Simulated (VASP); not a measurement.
# VN (I4/mmm) in VASP: a series of runs

The runs below take VN through electric field gradients, with PBEsol.

Program: VASP 6.6.1. These are calculated values, not measurements. Logs are shortened: lines on timing, memory, paths and dates and some standing lists are left out, and cuts for length are marked.

### Step 1. The cell of the first run

It takes space group I4/mmm (No. 139, tetragonal). Conventional cell: a = 2.919 Å, b = 2.919 Å, c = 4.211 Å, α = 90.00°, β = 90.00°, γ = 90.00°. V (site symmetry 4/mmm) has 6 N at 2.06 to 2.11 Å within 2.7 Å. Within 2.7 Å of N (site symmetry 4/mmm) lie 6 V at 2.06 to 2.11 Å.

### Step 2. Electric field gradients, PBEsol, collinear spin, ferromagnetic start (zz strain of +2 %)

The input, INCAR:

```
SYSTEM = VN
PREC     = Accurate       ! precision mode
ENCUT    = 520            ! plane-wave cutoff, eV
EDIFF    = 1E-8           ! SCF threshold, eV
ISMEAR   = -1             ! smearing method
SIGMA    = 0.08           ! smearing width, eV
LREAL    = .FALSE.        ! projectors in reciprocal space
LASPH    = .TRUE.         ! aspherical terms in the spheres
NELM     = 200            ! most SCF steps
ALGO     = Normal         ! electronic algorithm
ISIF     = 2              ! what is computed and relaxed
LWAVE    = .FALSE.        ! write WAVECAR
LCHARG   = .FALSE.        ! write CHGCAR
ISPIN    = 2              ! spin polarisation
MAGMOM   = 1.5 0          ! initial moments
LORBIT   = 11             ! projections on sites
LMAXMIX  = 4              ! l up to which the mixer works
GGA      = PS             ! functional
LEFG     = .TRUE.       
NBANDS   = 20             ! bands
GGA_COMPAT= .FALSE.
```

The input, KPOINTS:

```
Automatic mesh
0
G
  14 14 14
  0 0 0
```

The input, POSCAR:

```
VN
1.0
    0.0000000000      2.0640000000      2.1052800000
    2.0640000000      0.0000000000      2.1052800000
    2.0640000000      2.0640000000      0.0000000000
V N
1 1
Direct
    0.0000000000      0.0000000000      0.0000000000
    0.5000000000      0.5000000000      0.5000000000
```

Potentials or basis: VASP PAW PBE potentials, release 64 (V_sv, N).

Run with:

```
$ cat potpaw_PBE.64/V_sv/POTCAR potpaw_PBE.64/N/POTCAR > POTCAR
$ mpirun -np 1 vasp_std > vasp.out
```

OUTCAR:

```text
SYSTEM = VN
   PREC = Accurate
   ENCUT = 520
   EDIFF = 1E-8
   ISMEAR = -1
   LREAL = .FALSE.
   LASPH = .TRUE.
   NELM = 200
   ISIF = 2
   ISPIN = 2
   LORBIT = 11
   GGA = PS

 ion  position               nearest neighbor table
   1  0.000  0.000  0.000-   2 2.06   2 2.06   2 2.06   2 2.06   2 2.11   2 2.11
   2  0.500  0.500  0.500-   1 2.06   1 2.06   1 2.06   1 2.06   1 2.11   1 2.11

  LATTYP: Found a body centered tetragonal cell.
 ALAT       =     2.9189367927
 C/A-ratio  =     1.4424978336

  Lattice vectors:

 A1 = (  -2.0640000000,   0.0000000000,   2.1052800000)
 A2 = (   2.0640000000,   0.0000000000,   2.1052800000)
 A3 = (   0.0000000000,   2.0640000000,  -2.1052800000)

Analysis of symmetry for initial positions (statically):
=====================================================================
 Subroutine PRICEL returns:
 Original cell was already a primitive cell.

 Routine SETGRP: Setting up the symmetry group for a
 body centered tetragonal supercell.

 Subroutine GETGRP returns: Found 16 space group operations
 (whereof 16 operations were pure point group operations)
 out of a pool of 16 trial point group operations.

The static configuration has the point symmetry D_4h.

Analysis of symmetry for dynamics (positions and initial velocities):
=====================================================================
 Subroutine PRICEL returns:
 Original cell was already a primitive cell.

 Routine SETGRP: Setting up the symmetry group for a
 body centered tetragonal supercell.

 Subroutine GETGRP returns: Found 16 space group operations
 (whereof 16 operations were pure point group operations)
 out of a pool of 16 trial point group operations.

The dynamic configuration has the point symmetry D_4h.

Analysis of structural, dynamic, and magnetic symmetry:
=====================================================================
 Subroutine PRICEL returns:
 Original cell was already a primitive cell.

 Routine SETGRP: Setting up the symmetry group for a
 body centered tetragonal supercell.

 Subroutine GETGRP returns: Found 16 space group operations
 (whereof 16 operations were pure point group operations)
 out of a pool of 16 trial point group operations.

The overall configuration has the point symmetry D_4h.

 Subroutine INISYM returns: Found 16 space group operations
 (whereof 16 operations are pure point group operations),
 and found     1 'primitive' translations

----------------------------------------------------------------------------------------

                                     Primitive cell

  volume of cell :      17.9374

  direct lattice vectors                    reciprocal lattice vectors
     0.000000000  2.064000000  2.105280000    -0.242248062  0.242248062  0.237498100
     2.064000000  0.000000000  2.105280000     0.242248062 -0.242248062  0.237498100
     2.064000000  2.064000000  0.000000000     0.242248062  0.242248062 -0.237498100

  length of vectors
     2.948270659  2.948270659  2.918936793     0.416861601  0.416861601  0.416861601

  position of ions in fractional coordinates (direct lattice)
     0.000000000  0.000000000  0.000000000
     0.500000000  0.500000000  0.500000000

  ion indices of the primitive-cell ions
   primitive index   ion index
                 1           1
                 2           2

----------------------------------------------------------------------------------------

 KPOINTS: Automatic mesh

Automatic generation of k-mesh.
 Grid dimensions read from file:
 generate k-points for:   14   14   14

 Generating k-lattice:

  Cartesian coordinates                     Fractional coordinates (reciprocal lattice)
    -0.017303433  0.017303433  0.016964150     0.071428571 -0.000000000  0.000000000
     0.017303433 -0.017303433  0.016964150    -0.000000000  0.071428571  0.000000000
[... 60 lines left out ...]
   EDIFFG = 0.1E-06   stopping-criterion for IOM
   NSW    =      0    number of steps for IOM
   IBRION =     -1    ionic relax: 0-MD 1-quasi-New 2-CG
   NFREE  =      0    steps in history (QN), initial steepest desc. (CG)
   ISIF   =      2    stress and relaxation
   ISYM   =      2    0-nonsym 1-usesym 2-fastsym
   POTIM  = 0.5000    time-step for ionic-motion
   TEBEG  =    0.0;   TEEND  =   0.0 temperature during run
   PSTRESS=    0.0 pullay stress
   NELECT =      18.0000    total number of electrons
   NUPDOWN=      -1.0000    fix difference up-down
   EMIN   =  10.00;   EMAX   =-10.00  energy-range for DOS
   EFERMI =   0.00;   METHOD = LEGACY
   ISMEAR =    -1;   SIGMA  =   0.08  broadening in eV -4-tet -1-fermi 0-gaus
   EFERMI_NEDOS =   21; number of points for ismear=-14 and -15
   IALGO  =     38    algorithm
   IMIX   =      4    mixing-type and parameters
     AMIX     =   0.40;   BMIX     =  1.00
     AMIX_MAG =   1.60;   BMIX_MAG =  1.00
  volume/ion in A,a.u.               =       8.97        60.52
  Fermi-wavevector in a.u.,A,eV,Ry     =   1.639001  3.097263 36.549666  2.686325
  Thomas-Fermi vector in A             =   2.729880
   LORBIT       =     11    0 simple, 1 ext, 2 COOP (PROOUT), +10 PAW based schemes
   GGA     = PS    functional components
   LHFCALC =     F    Hartree Fock is set to
   AEXX    =    0.0000 exact exchange contribution
   IVDW    =     0    specifies the selected vdW correction
   LEPSILON=     F    determine dielectric tensor
   LRPA    =     F    only Hartree local field effects (RPA)
 spin polarized calculation
  energy-cutoff  :      520.00
  volume of cell :       17.94
 maximum number of plane-waves:       515
 NGX is ok and might be reduce to    24

 number of electron      17.9999999 magnetization       0.0001069

 Free energy of the ion-electron system (eV)
  ---------------------------------------------------
  ext. energy  EPLUGINS =         0.00000000
  ---------------------------------------------------
  free energy    TOTEN  =       -20.51678264 eV

  energy without entropy =      -20.47891940  energy(sigma->0) =      -20.49785102

 E-fermi :  11.4573     XC(G=0): -13.6620

 val. band max:       11.4551407662   @ k =  -0.3571   0.2857   0.2143
 cond. band min:      11.4654575850   @ k =   0.5000   0.1429   0.0000
 fundamental gap:      0.0103168188
 Fermi energy:        11.4573052978

 spin component 1

 k-point     1 :       0.0000    0.0000    0.0000
  band No.  band energies     occupation
      1     -53.7056      1.00000
      2     -27.4648      1.00000
      3     -27.4648      1.00000
      4     -27.4514      1.00000
      5      -6.2740      1.00000
      6       9.2760      1.00000
[... 541 lines left out ...]
     19      34.6741      0.00000
     20      38.0853      0.00000

 [... further k-points ...]

 spin component 2

 k-point     1 :       0.0000    0.0000    0.0000
  band No.  band energies     occupation
      1     -53.7055      1.00000
      2     -27.4647      1.00000
      3     -27.4647      1.00000
      4     -27.4513      1.00000
      5      -6.2740      1.00000
      6       9.2760      1.00000
[... 541 lines left out ...]
     19      34.6741      0.00000
     20      38.0854      0.00000

 [... further k-points ...]

------------------------ aborting loop because EDIFF is reached ----------------------------------------

  FORCE on cell =-STRESS in cart. coord.  units (eV):
  Direction    XX          YY          ZZ          XY          YZ          ZX
  --------------------------------------------------------------------------------------
  -------------------------------------------------------------------------------------
  Total       -1.6526124     -1.6526124     -2.4184357      0.0000000      0.0000000      0.0000000
  in kB     -147.6122322   -147.6122322   -216.0159802      0.0000000      0.0000000      0.0000000
  external PRESSURE =    -170.4134815 kB  Pullay stress =       0.0000000 kB

 VOLUME and BASIS-vectors are now :
 -----------------------------------------------------------------------------
  energy-cutoff  :      520.00
  volume of cell :       17.94
      direct lattice vectors                 reciprocal lattice vectors
     0.000000000  2.064000000  2.105280000    -0.242248062  0.242248062  0.237498100
     2.064000000  0.000000000  2.105280000     0.242248062 -0.242248062  0.237498100
     2.064000000  2.064000000  0.000000000     0.242248062  0.242248062 -0.237498100

 POSITION                                       TOTAL-FORCE (eV/Angst)
 -----------------------------------------------------------------------------------
      0.00000      0.00000      0.00000        -0.000000      0.000000     -0.000000
      2.06400      2.06400      2.10528         0.000000     -0.000000      0.000000
 -----------------------------------------------------------------------------------
    total drift:                                0.000000     -0.000000     -0.000000

  FREE ENERGIE OF THE ION-ELECTRON SYSTEM (eV)
  ---------------------------------------------------
  free  energy   TOTEN  =       -20.5167826368 eV

  energy  without entropy=      -20.4789193962  energy(sigma->0) =      -20.49785102

 Electric field gradients (V/A^2)
---------------------------------------------------------------------
 ion       V_xx      V_yy      V_zz      V_xy      V_xz      V_yz
---------------------------------------------------------------------
   1      -7.499    -7.499    14.999     0.001    -0.000    -0.000
   2      -3.046    -3.046     6.092    -0.001    -0.001    -0.001
---------------------------------------------------------------------

 Electric field gradients after diagonalization (V/A^2)
 (convention: |V_zz| > |V_xx| > |V_yy|)
----------------------------------------------------------------------
 ion       V_xx      V_yy      V_zz     asymmetry (V_yy - V_xx)/ V_zz
----------------------------------------------------------------------
   1      -7.500    -7.498    14.999       0.000
   2      -3.047    -3.045     6.092       0.000
----------------------------------------------------------------------

           NMR quadrupolar parameters

 Cq : quadrupolar parameter    Cq=e*Q*V_zz/h
 eta: asymmetry parameters     (V_yy - V_xx)/ V_zz
 Q  : nuclear electric quadrupole moment in mb (millibarn)
----------------------------------------------------------------------
 ion       Cq(MHz)       eta       Q (mb)
----------------------------------------------------------------------
   1       0.036       0.000       1.000
   2       0.015       0.000       1.000
----------------------------------------------------------------------

 total charge

# of ion       s       p       d       tot
------------------------------------------
    1        2.235   6.269   3.127  11.630
    2        1.236   2.481   0.000   3.718
--------------------------------------------------
tot          3.471   8.750   3.127  15.348

 magnetization (x)

# of ion       s       p       d       tot
------------------------------------------
    1        0.000   0.000   0.000   0.000
    2       -0.000  -0.000   0.000  -0.000
--------------------------------------------------
tot          0.000  -0.000   0.000   0.000
```

Wall time 7.9 min (1 thread of Oxide Virtual Turin-like, shared host); peak memory 0.22 GiB.

Results:

```yaml
Free_energy: -20.5168 eV
Pressure: -17.0 GPa
Band_gap_on_the_k_mesh: zero (filled and empty bands overlap)
Net_moment: 0.00 μB per cell
Largest_electric_field_gradient_by_atom: V +15.0; N +6.1 V/Å²
Valence_electrons_inside_the_program's_atomic_spheres: V 11.63; N 3.72
```

Electric field gradients, principal values (V/Å²):
```csv
atom,least,middle,greatest (by size)
1 V,-7.498,-7.500,14.999
2 N,-3.045,-3.047,6.092
```

Caveat: the cell differs from its parent crystal (zz strain of +2 %); the stress differs along the axes, from -22 to -15 GPa; the moments typed at the start vanished in this run; without QUAD_EFG the Cq values of the log hold for a quadrupole moment of 1 mb, not for the nuclei; the PAW data sets were made with another functional, which shifts forces and pressure a little.

### Step 3. Electric field gradients, PBEsol, collinear spin, ferromagnetic start (zz strain of +2 %)

The input, INCAR:

```
PREC     = Accurate       # precision mode
ENCUT    = 520            # plane-wave cutoff, eV
EDIFF    = 1E-8           # SCF threshold, eV
ISMEAR   = -1             # smearing method
SIGMA    = 0.08           # smearing width, eV
LREAL    = F              # projectors in reciprocal space
LASPH    = T              # aspherical terms in the spheres
NELM     = 200            # most SCF steps
ALGO     = Normal         # electronic algorithm
ISIF     = 2              # what is computed and relaxed
LWAVE    = F              # write WAVECAR
LCHARG   = F              # write CHGCAR
ISPIN    = 2              # spin polarisation
MAGMOM   = 1.5 0          # initial moments
LORBIT   = 11             # projections on sites
LMAXMIX  = 4              # l up to which the mixer works
GGA      = PS             # functional
LEFG     = T            
NBANDS   = 20             # bands
GGA_COMPAT= F
```

The input, KPOINTS:

```
regular mesh
0
Gamma
  14 14 14
```

POSCAR is that of step 2.

Potentials or basis: VASP PAW PBE potentials, release 64 (V_sv, N).

Run with:

```
$ cat potpaw_PBE.64/V_sv/POTCAR potpaw_PBE.64/N/POTCAR > POTCAR
$ mpirun -np 1 vasp_std > vasp.out
```

OUTCAR:

```text
PREC = Accurate
   ENCUT = 520
   EDIFF = 1E-8
   ISMEAR = -1
   LREAL = F
   LASPH = T
   NELM = 200
   ISIF = 2
   ISPIN = 2
   LORBIT = 11
   GGA = PS

 ion  position               nearest neighbor table
   1  0.000  0.000  0.000-   2 2.06   2 2.06   2 2.06   2 2.06   2 2.11   2 2.11
   2  0.500  0.500  0.500-   1 2.06   1 2.06   1 2.06   1 2.06   1 2.11   1 2.11

  LATTYP: Found a body centered tetragonal cell.
 ALAT       =     2.9189367927
 C/A-ratio  =     1.4424978336

  Lattice vectors:

 A1 = (  -2.0640000000,   0.0000000000,   2.1052800000)
[... 1348 lines left out ...]
---------------------------------------------------------------------

 Electric field gradients after diagonalization (V/A^2)
 (convention: |V_zz| > |V_xx| > |V_yy|)
----------------------------------------------------------------------
 ion       V_xx      V_yy      V_zz     asymmetry (V_yy - V_xx)/ V_zz
----------------------------------------------------------------------
   1      -7.500    -7.498    14.999       0.000
   2      -3.047    -3.045     6.092       0.000
----------------------------------------------------------------------

           NMR quadrupolar parameters

 Cq : quadrupolar parameter    Cq=e*Q*V_zz/h
 eta: asymmetry parameters     (V_yy - V_xx)/ V_zz
 Q  : nuclear electric quadrupole moment in mb (millibarn)
----------------------------------------------------------------------
 ion       Cq(MHz)       eta       Q (mb)
----------------------------------------------------------------------
   1       0.036       0.000       1.000
   2       0.015       0.000       1.000
----------------------------------------------------------------------

 total charge

# of ion       s       p       d       tot
------------------------------------------
    1        2.235   6.269   3.127  11.630
    2        1.236   2.481   0.000   3.718
--------------------------------------------------
tot          3.471   8.750   3.127  15.348

 magnetization (x)

# of ion       s       p       d       tot
------------------------------------------
    1        0.000   0.000   0.000   0.000
    2       -0.000  -0.000   0.000  -0.000
--------------------------------------------------
tot          0.000  -0.000   0.000   0.000
```

Wall time 6.6 min (1 thread of Oxide Virtual Turin-like, shared host); peak memory 0.22 GiB.

Results:

| Quantity | Value |
| --- | --- |
| Free energy | -20.5168 eV |
| Pressure | -17.0 GPa |
| Band gap on the k mesh | zero (filled and empty bands overlap) |
| Net moment | 0.00 μB per cell |
| Largest electric field gradient by atom | V +15.0; N +6.1 V/Å² |
| Valence electrons inside the program's atomic spheres | V 11.63; N 3.72 |

Stress tensor (GPa, compression positive):
```
-14.76   0.00   0.00
  0.00 -14.76   0.00
  0.00   0.00 -21.60
```

Electric field gradients, principal values (V/Å²):
```
atom   least  middle  greatest (by size)
 1 V  -7.498  -7.500              14.999
 2 N  -3.045  -3.047               6.092
```

Caveat: the cell differs from its parent crystal (zz strain of +2 %); the stress differs along the axes, from -22 to -15 GPa; the moments typed at the start vanished in this run; without QUAD_EFG the Cq values of the log hold for a quadrupole moment of 1 mb, not for the nuclei; the PAW data sets were made with another functional, which shifts forces and pressure a little.
